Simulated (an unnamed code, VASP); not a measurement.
One calculation of BaTiO3, two programs

```xyz
5
Lattice="2.8185 1.6273 2.3111 -2.8185 1.6273 2.3111 0.0000 -3.2545 2.3111" Properties=species:S:1:pos:R:3 pbc="T T T"
Ba    0.0000    0.0000   -0.0210
Ti    0.0000    0.0000    3.3640
O     0.0000    1.6068    2.3966
O    -1.3916   -0.8034    2.3966
O     1.3916   -0.8034    2.3966
```

Alike in both runs: functional PBEsol; k mesh 4 × 4 × 4; no spin polarisation.

The unnamed code relaxed the structure, and its values are those at the end. VASP's run is a single point on that final structure, the one shown.

```csv
,VASP,unnamed code
version,VASP 6.6.1,unnamed code
potentials or method,"VASP PAW PBE potentials, release 64 (Ba_sv, Ti_sv, O_h), cutoff 1340 eV","plane waves, PAW"
occupations,"gaussian, width 0.01 eV",fixed
valence electrons in the cell,40,40
```

```csv
,VASP,unnamed code,unnamed code less VASP
pressure (GPa),1.7,0.0,-1.74
rms of the force components (eV/Å),0.017,0.000,-0.0173
```

VASP's potentials were made for PBE, not for PBEsol.

Neither program's run includes spin-orbit coupling.

Run times:

- unnamed code: 5.2 s of wall time on 1 thread of an AMD EPYC 9R45 (Zen 5).

Each run was timed once on a host shared with other jobs, which can slow it. The unnamed code's time covers its whole relaxation, of 9 steps. The unnamed code was a development build.
